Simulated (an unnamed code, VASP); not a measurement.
## HfC in VASP and in the unnamed code

INCAR

```
SYSTEM = HfC
PREC = Accurate
ENCUT = 520
EDIFF = 1E-6
ISMEAR = -1
SIGMA = 0.08
LREAL = .False.
LASPH = .True.
NELM = 60
ALGO = Normal
ISIF = 2
LWAVE = .False.
LCHARG = .True.
GGA = PE
LELF = .True.
LVHAR = .True.
NBANDS = 14
```

Contents of KPOINTS:

```
Automatic mesh
0
Gamma
  14 14 13
  0 0 0
```

POSCAR

```
HfC
1.0
    3.1609184419      0.0000000000      0.0000000000
   -1.5804592210      2.7374356699      0.0000000000
    0.0000000000      0.0000000000      2.8702875054
Hf C
1 1
Direct
    0.0000000000      0.0000000000      0.0000000000
    0.3333333333      0.6666666667      0.5000000000
```

Input for the unnamed code:

```yaml
crystal:
  lattice:
    - [3.1609184419, 0.0, 0.0]
    - [-1.580459221, 2.7374356699, 0.0]
    - [0.0, 0.0, 2.8702875054]
  atoms:
    - { symbol: Hf, position: [0.0, 0.0, 0.0] }
    - { symbol: C, position: [0.3333333333, 0.6666666667, 0.5] }
kpoints:
  mp_grid: { grid: [14, 14, 13] }
scf:
  occupations: { method: fermi_dirac, width: 0.08 }
hamiltonian:
  xc: pbe
  pseudopotentials: { kind: all_electron, lapw: { basis_error: 0.001 } }
output:
  forces: true
  stress: true
  eigenvalues: true
  populations: true
```

Change from the starting cell: volume scaled by 0.94, LAPW.

Alike in both runs: task single point; functional PBE; k mesh 14 × 14 × 13; occupations fermi-dirac, width 0.08 eV; no spin polarisation.

|  | VASP | unnamed code |
| --- | --- | --- |
| version | VASP 6.6.1 | unnamed code |
| potentials or method | VASP PAW PBE potentials, release 64 (Hf_pv, C), cutoff 520 eV | all-electron LAPW, scalar-relativistic |

|  | VASP | unnamed code | unnamed code less VASP |
| --- | --- | --- | --- |
| pressure (GPa) | 13.0 | 13.9 | +0.88 |
| traceless stress, the component that is largest in VASP (GPa) | -0.43 | 0.06 | +0.487 |

The unnamed code ran all-electron here, and VASP with PAW potentials.

Neither program's run includes spin-orbit coupling.

Run times:

- unnamed code: 64 s of wall time on 1 thread of an Arm Neoverse V2, started by `dft run input.yaml --threads 1 --pin off --max-ram 2048MiB --backend cpu --events-out ev --progress --plain --runs-dir out`.

Each time is that of a single run on a shared host, so it is rough. A time includes anything else that the run computed. The unnamed code was a development build.
